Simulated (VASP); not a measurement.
# SiNi3 (P4/mmm) in VASP: a series of runs, part 3 of 3

VASP 6.6.1.

## (4) Single point, PBEsol (biaxial strain in the a-b plane: -1.5 %)

File INCAR:

```
SYSTEM = SiNi3
ALGO = Fast
EDIFF = 1E-6
ENCUT = 520
GGA = PS
ISIF = 2
ISMEAR = 0
LASPH = .TRUE.
LCHARG = .TRUE.
LELF = .TRUE.
LREAL = .FALSE.
LVHAR = .TRUE.
LWAVE = .FALSE.
NBANDS = 25
NELM = 100
PREC = Accurate
SIGMA = 0.1
```

File KPOINTS:

```
k-points
0
G
  16 16 16
  0 0 0
```

File POSCAR:

```
SiNi3
1.0
    3.4093270624      0.0000000000      0.0000000000
    0.0000000000      3.4093270624      0.0000000000
    0.0000000000      0.0000000000      3.4923969603
Si Ni
1 3
Direct
    0.0000000000      0.0000000000      0.0000000000
    0.0000000000      0.5000000000      0.5000000000
    0.5000000000      0.0000000000      0.5000000000
    0.5000000000      0.5000000000      0.0000000000
```

Potentials or basis: VASP PAW PBE potentials, release 64 (Si, Ni).

Run with:

```
> cat potpaw_PBE.64/Si/POTCAR potpaw_PBE.64/Ni/POTCAR > POTCAR
> mpirun -np 1 vasp_std > vasp.out
```

OUTCAR:

```text
SYSTEM = SiNi3
   EDIFF = 1E-6
   ENCUT = 520
   GGA = PS
   ISIF = 2
   ISMEAR = 0
   LASPH = .TRUE.
   LREAL = .FALSE.
   NELM = 100
   PREC = Accurate

 ion  position               nearest neighbor table
   1  0.000  0.000  0.000-   4 2.41   4 2.41   4 2.41   4 2.41   3 2.44   2 2.44   3 2.44   2 2.44
                             3 2.44   2 2.44   3 2.44   2 2.44
   2  0.000  0.500  0.500-   3 2.41   3 2.41   3 2.41   3 2.41   4 2.44   1 2.44   1 2.44   1 2.44
                             4 2.44   4 2.44   4 2.44   1 2.44
   3  0.500  0.000  0.500-   2 2.41   2 2.41   2 2.41   2 2.41   4 2.44   1 2.44   4 2.44   4 2.44
                             1 2.44   4 2.44   1 2.44   1 2.44
   4  0.500  0.500  0.000-   1 2.41   1 2.41   1 2.41   1 2.41   3 2.44   2 2.44   3 2.44   3 2.44
                             3 2.44   2 2.44   2 2.44   2 2.44

  LATTYP: Found a simple tetragonal cell.
 ALAT       =     3.4093270624
 C/A-ratio  =     1.0243654822

  Lattice vectors:

 A1 = (   3.4093270624,   0.0000000000,   0.0000000000)
 A2 = (   0.0000000000,   3.4093270624,   0.0000000000)
 A3 = (   0.0000000000,   0.0000000000,   3.4923969603)

Analysis of symmetry for initial positions (statically):
=====================================================================
 Subroutine PRICEL returns:
 Original cell was already a primitive cell.

 Routine SETGRP: Setting up the symmetry group for a
 simple tetragonal supercell.

 Subroutine GETGRP returns: Found 16 space group operations
 (whereof 16 operations were pure point group operations)
 out of a pool of 16 trial point group operations.

The static configuration has the point symmetry D_4h.

Analysis of symmetry for dynamics (positions and initial velocities):
=====================================================================
 Subroutine PRICEL returns:
 Original cell was already a primitive cell.

 Routine SETGRP: Setting up the symmetry group for a
 simple tetragonal supercell.

[... 127 lines left out ...]
     AMIX     =   0.40;   BMIX     =  1.00
     AMIX_MAG =   1.60;   BMIX_MAG =  1.00
  volume/ion in A,a.u.               =      10.15        68.49
  Fermi-wavevector in a.u.,A,eV,Ry     =   1.543171  2.916171 32.400613  2.381378
  Thomas-Fermi vector in A             =   2.648872
   LORBIT       =      0    0 simple, 1 ext, 2 COOP (PROOUT), +10 PAW based schemes
   GGA     = PS    functional components
   LHFCALC =     F    Hartree Fock is set to
   AEXX    =    0.0000 exact exchange contribution
   IVDW    =     0    specifies the selected vdW correction
   LEPSILON=     F    determine dielectric tensor
   LRPA    =     F    only Hartree local field effects (RPA)
 non-spin polarized calculation
 RMM-DIIS sequential band-by-band and
 Gauss-broadening in eV      SIGMA  =   0.10
  energy-cutoff  :      520.00
  volume of cell :       40.59
 maximum number of plane-waves:      1116
 NGX is ok and might be reduce to    28

 number of electron      33.9999996 magnetization

 Free energy of the ion-electron system (eV)
  ---------------------------------------------------
  ext. energy  EPLUGINS =         0.00000000
  ---------------------------------------------------
  free energy    TOTEN  =       -26.27357651 eV

  energy without entropy =      -26.26445640  energy(sigma->0) =      -26.26901645

 E-fermi :  11.4280     XC(G=0): -13.5743

 val. band max:       11.4280188699   @ k =   0.0625   0.0000   0.0000
 cond. band min:      11.4281693831   @ k =   0.1250   0.0000   0.0000
 fundamental gap:      0.0001505132
 Fermi energy:        11.4280380765

 k-point     1 :       0.0000    0.0000    0.0000
  band No.  band energies     occupation
      1      -0.9860      2.00000
      2       6.1478      2.00000
      3       6.9725      2.00000
      4       7.0022      2.00000
      5       7.5441      2.00000
      6       7.5441      2.00000
[... 661 lines left out ...]
     24      20.1557      0.00000
     25      23.8558      0.00000

 [... further k-points ...]

------------------------ aborting loop because EDIFF is reached ----------------------------------------

  FORCE on cell =-STRESS in cart. coord.  units (eV):
  Direction    XX          YY          ZZ          XY          YZ          ZX
  --------------------------------------------------------------------------------------
  -------------------------------------------------------------------------------------
  Total        1.7489232      1.7489232      0.6002362      0.0000000     -0.0000000      0.0000000
  in kB       69.0272216     69.0272216     23.6903704      0.0000000     -0.0000000      0.0000000
  external PRESSURE =      53.9149378 kB  Pullay stress =       0.0000000 kB

 VOLUME and BASIS-vectors are now :
 -----------------------------------------------------------------------------
  energy-cutoff  :      520.00
  volume of cell :       40.59
      direct lattice vectors                 reciprocal lattice vectors
     3.409327062  0.000000000  0.000000000     0.293313015  0.000000000  0.000000000
     0.000000000  3.409327062  0.000000000     0.000000000  0.293313015  0.000000000
     0.000000000  0.000000000  3.492396960     0.000000000  0.000000000  0.286336293

 POSITION                                       TOTAL-FORCE (eV/Angst)
 -----------------------------------------------------------------------------------
      0.00000      0.00000      0.00000         0.000000      0.000000      0.000000
      0.00000      1.70466      1.74620         0.000000      0.000000      0.000000
      1.70466      0.00000      1.74620         0.000000      0.000000      0.000000
      1.70466      1.70466      0.00000         0.000000      0.000000      0.000000
 -----------------------------------------------------------------------------------
    total drift:                                0.000000      0.000000      0.000000

  FREE ENERGIE OF THE ION-ELECTRON SYSTEM (eV)
  ---------------------------------------------------
  free  energy   TOTEN  =       -26.2735765067 eV

  energy  without entropy=      -26.2644563955  energy(sigma->0) =      -26.26901645
```

OSZICAR:

```text
N       E                     dE             d eps       ncg     rms          rms(c)
DAV:   1     0.198330165498E+03    0.19833E+03   -0.15354E+04 20674   0.184E+03
DAV:   2    -0.195069254875E+02   -0.21784E+03   -0.20512E+03 20283   0.331E+02
DAV:   3    -0.303931324002E+02   -0.10886E+02   -0.10495E+02 23024   0.972E+01
DAV:   4    -0.305802929542E+02   -0.18716E+00   -0.18678E+00 23317   0.116E+01
DAV:   5    -0.305858614429E+02   -0.55685E-02   -0.55675E-02 25180   0.187E+00    0.221E+01
RMM:   6    -0.298417837290E+02    0.74408E+00   -0.37655E+01 22366   0.704E+01    0.176E+01
RMM:   7    -0.264096278796E+02    0.34322E+01   -0.10139E+01 20883   0.381E+01    0.479E+00
RMM:   8    -0.262805646888E+02    0.12906E+00   -0.15988E-01 22214   0.339E+00    0.911E-01
RMM:   9    -0.262890311331E+02   -0.84664E-02   -0.53974E-02 22936   0.216E+00    0.147E+00
RMM:  10    -0.262742491352E+02    0.14782E-01   -0.22890E-02 23267   0.154E+00    0.397E-01
RMM:  11    -0.262737239890E+02    0.52515E-03   -0.56834E-03 25842   0.488E-01    0.209E-01
RMM:  12    -0.262736369194E+02    0.87070E-04   -0.15935E-03 23817   0.440E-01    0.124E-01
RMM:  13    -0.262735547513E+02    0.82168E-04   -0.67437E-04 25137   0.229E-01    0.365E-02
RMM:  14    -0.262735746164E+02   -0.19865E-04   -0.28855E-04 28114   0.105E-01    0.153E-02
RMM:  15    -0.262735762393E+02   -0.16228E-05   -0.25053E-05 27550   0.308E-02    0.135E-02
RMM:  16    -0.262735765067E+02   -0.26744E-06   -0.23455E-06 15060   0.975E-03
   1 F= -.26273577E+02 E0= -.26269016E+02  d E =-.912011E-02
```

It took 7.4 min on 1 thread of Oxide Virtual Turin-like, shared host; peak memory 0.39 GiB.

What came out:

```
Free energy            : -26.2736 eV
Pressure               : 5.4 GPa
Band gap on the k mesh : zero (bands 17 and 18 overlap by 0.34 eV)
```

Stress tensor (GPa, compression positive):
```
6.90 0.00 0.00
0.00 6.90 0.00
0.00 0.00 2.37
```

Caveat: the cell differs from its parent crystal (biaxial strain in the a-b plane: -1.5 %); the cell stands under pressure; the PAW data sets were made with another functional, which shifts forces and pressure a little.

## (5) Single point, PBEsol (biaxial strain in the a-b plane: -1.5 %, then relaxed in part)

File INCAR:

```
  PREC = Accurate
  ENCUT = 520
  EDIFF = 1E-7
  ISMEAR = 0
  SIGMA = 0.1
  LREAL = F
  LASPH = T
  NELM = 80
  ALGO = Fast
  ISIF = 2
  LWAVE = F
  LCHARG = T
  GGA = PS
  LELF = T
  LVHAR = T
  NBANDS = 25
```

File KPOINTS:

```
Automatic mesh
0
Gamma
  16 16 16
```

Changes to POSCAR since step 4:

```diff
@@ -4,3 +4,3 @@
     0.0000000000      3.4093270624      0.0000000000
-    0.0000000000      0.0000000000      3.4923969603
+    0.0000000000      0.0000000000      3.5134330036
 Si Ni
```

Potentials or basis: VASP PAW PBE potentials, release 64 (Si, Ni).

Run with:

```
> cat potpaw_PBE.64/Si/POTCAR potpaw_PBE.64/Ni/POTCAR > POTCAR
> mpirun -np 1 vasp_std > vasp.out
```

OUTCAR:

```text
PREC = Accurate
   ENCUT = 520
   EDIFF = 1E-7
   ISMEAR = 0
   LREAL = F
   LASPH = T
   NELM = 80
   ISIF = 2
   GGA = PS

 ion  position               nearest neighbor table
   1  0.000  0.000  0.000-   4 2.41   4 2.41   4 2.41   4 2.41   3 2.45   2 2.45   3 2.45   2 2.45
                             3 2.45   2 2.45   3 2.45   2 2.45
   2  0.000  0.500  0.500-   3 2.41   3 2.41   3 2.41   3 2.41   4 2.45   1 2.45   1 2.45   1 2.45
                             4 2.45   4 2.45   4 2.45   1 2.45
   3  0.500  0.000  0.500-   2 2.41   2 2.41   2 2.41   2 2.41   4 2.45   1 2.45   4 2.45   4 2.45
                             1 2.45   4 2.45   1 2.45   1 2.45
   4  0.500  0.500  0.000-   1 2.41   1 2.41   1 2.41   1 2.41   3 2.45   2 2.45   3 2.45   3 2.45
                             3 2.45   2 2.45   2 2.45   2 2.45

  LATTYP: Found a simple tetragonal cell.
 ALAT       =     3.4093270624
 C/A-ratio  =     1.0305356275

  Lattice vectors:

 A1 = (   3.4093270624,   0.0000000000,   0.0000000000)
 A2 = (   0.0000000000,   3.4093270624,   0.0000000000)
 A3 = (   0.0000000000,   0.0000000000,   3.5134330036)

Analysis of symmetry for initial positions (statically):
=====================================================================
 Subroutine PRICEL returns:
 Original cell was already a primitive cell.

 Routine SETGRP: Setting up the symmetry group for a
 simple tetragonal supercell.

 Subroutine GETGRP returns: Found 16 space group operations
 (whereof 16 operations were pure point group operations)
 out of a pool of 16 trial point group operations.

The static configuration has the point symmetry D_4h.

Analysis of symmetry for dynamics (positions and initial velocities):
=====================================================================
 Subroutine PRICEL returns:
 Original cell was already a primitive cell.

 Routine SETGRP: Setting up the symmetry group for a
[... 128 lines left out ...]
   IMIX   =      4    mixing-type and parameters
     AMIX     =   0.40;   BMIX     =  1.00
     AMIX_MAG =   1.60;   BMIX_MAG =  1.00
  volume/ion in A,a.u.               =      10.21        68.90
  Fermi-wavevector in a.u.,A,eV,Ry     =   1.540085  2.910339 32.271155  2.371863
  Thomas-Fermi vector in A             =   2.646222
   LORBIT       =      0    0 simple, 1 ext, 2 COOP (PROOUT), +10 PAW based schemes
   GGA     = PS    functional components
   LHFCALC =     F    Hartree Fock is set to
   AEXX    =    0.0000 exact exchange contribution
   IVDW    =     0    specifies the selected vdW correction
   LEPSILON=     F    determine dielectric tensor
   LRPA    =     F    only Hartree local field effects (RPA)
 non-spin polarized calculation
 RMM-DIIS sequential band-by-band and
 Gauss-broadening in eV      SIGMA  =   0.10
  energy-cutoff  :      520.00
  volume of cell :       40.84
 maximum number of plane-waves:      1128
 NGX is ok and might be reduce to    28

 number of electron      34.0000006 magnetization

 Free energy of the ion-electron system (eV)
  ---------------------------------------------------
  ext. energy  EPLUGINS =         0.00000000
  ---------------------------------------------------
  free energy    TOTEN  =       -26.27557432 eV

  energy without entropy =      -26.26664151  energy(sigma->0) =      -26.27110792

 E-fermi :  11.3341     XC(G=0): -13.5404

 val. band max:       11.3286270030   @ k =   0.4375   0.3750   0.3750
 cond. band min:      11.3402472901   @ k =   0.5000   0.3125   0.5000
 fundamental gap:      0.0116202871
 Fermi energy:        11.3340922306

 k-point     1 :       0.0000    0.0000    0.0000
  band No.  band energies     occupation
      1      -1.0319      2.00000
      2       6.0936      2.00000
      3       6.9127      2.00000
      4       6.9500      2.00000
      5       7.4838      2.00000
      6       7.4838      2.00000
[... 661 lines left out ...]
     24      19.9573      0.00000
     25      23.7174      0.00000

 [... further k-points ...]

------------------------ aborting loop because EDIFF is reached ----------------------------------------

  FORCE on cell =-STRESS in cart. coord.  units (eV):
  Direction    XX          YY          ZZ          XY          YZ          ZX
  --------------------------------------------------------------------------------------
  -------------------------------------------------------------------------------------
  Total        1.4908375      1.4908375      0.0500288      0.0000000     -0.0000000      0.0000000
  in kB       58.4886891     58.4886891      1.9627335      0.0000000     -0.0000000      0.0000000
  external PRESSURE =      39.6467039 kB  Pullay stress =       0.0000000 kB

 VOLUME and BASIS-vectors are now :
 -----------------------------------------------------------------------------
  energy-cutoff  :      520.00
  volume of cell :       40.84
      direct lattice vectors                 reciprocal lattice vectors
     3.409327062  0.000000000  0.000000000     0.293313015  0.000000000  0.000000000
     0.000000000  3.409327062  0.000000000     0.000000000  0.293313015  0.000000000
     0.000000000  0.000000000  3.513433004     0.000000000  0.000000000  0.284621907

 POSITION                                       TOTAL-FORCE (eV/Angst)
 -----------------------------------------------------------------------------------
      0.00000      0.00000      0.00000         0.000000      0.000000      0.000000
      0.00000      1.70466      1.75672         0.000000      0.000000      0.000000
      1.70466      0.00000      1.75672         0.000000      0.000000      0.000000
      1.70466      1.70466      0.00000         0.000000      0.000000      0.000000
 -----------------------------------------------------------------------------------
    total drift:                                0.000000      0.000000      0.000000

  FREE ENERGIE OF THE ION-ELECTRON SYSTEM (eV)
  ---------------------------------------------------
  free  energy   TOTEN  =       -26.2755743235 eV

  energy  without entropy=      -26.2666415082  energy(sigma->0) =      -26.27110792
```

Wall time 9.4 min (1 thread of Oxide Virtual Turin-like, shared host); peak memory 0.4 GiB.

What came out:

* Free energy: -26.2756 eV
* Pressure: 4.0 GPa
* Band gap on the k mesh: zero (bands 17 and 18 overlap by 0.35 eV)

Levels at points of the mesh, in eV from the Fermi level:
```tsv
k point	band 15	band 16	band 17	band 18	band 19	band 20
(0.00, 0.00, 0.00)	-0.57	-0.31	-0.01	-0.01	0.13	5.28
(0.50, 0.00, 0.00)	-1.23	-0.63	-0.01	3.69	4.08	5.05
(0.50, 0.50, 0.00)	-1.13	-1.10	-0.97	0.78	0.78	5.81
(0.00, 0.00, 0.50)	-1.24	-0.50	0.13	3.75	3.75	5.51
(0.50, 0.00, 0.50)	-1.23	-1.10	-1.06	0.68	0.68	6.04
(0.50, 0.50, 0.50)	-1.25	-0.55	-0.26	-0.20	-0.20	1.47
```

Caveat: the cell differs from its parent crystal (biaxial strain in the a-b plane: -1.5 %, then relaxed in part); the stress differs along the axes, from 0 to 6 GPa; the PAW data sets were made with another functional, which shifts forces and pressure a little. Spin polarisation is off, so any magnetic state and its effect on volume and gap are missing.

## (6) Summary

```tsv
cell	further INCAR settings	gap on the mesh (eV)	pressure (GPa)
a = 3.357, b = 3.357, c = 3.524 Å, 4 atoms	ALGO = Fast; EDIFF = 1e-06; NBANDS = 25	none	11.5
a = 3.357, b = 3.357, c = 3.564 Å, 4 atoms	ALGO = Fast; EDIFF = 1e-06; NBANDS = 25	none	8.6
a = 3.409, b = 3.409, c = 3.492 Å, 4 atoms	ALGO = Fast; EDIFF = 1e-06; NBANDS = 25	none	5.4
a = 3.409, b = 3.409, c = 3.513 Å, 4 atoms	ALGO = Fast; EDIFF = 1e-07; NBANDS = 25	none	4.0
```

Alike in all rows: task single point; level PBEsol; potentials or basis VASP PAW PBE potentials, release 64 (Si, Ni); no spin polarisation; k mesh 16 × 16 × 16; cutoff (eV) 520; smearing gaussian 0.1 eV.

Caveats: the PAW data sets were made with another functional, which shifts forces and pressure a little; the stress differs along the axes, from 5 to 15 GPa (at least some runs); the stress differs along the axes, from 0 to 13 GPa (at least some runs); the cell stands under pressure (at least some runs); the stress differs along the axes, from 0 to 6 GPa (at least some runs).

Absolute energies hang on the potentials; compare differences alone.
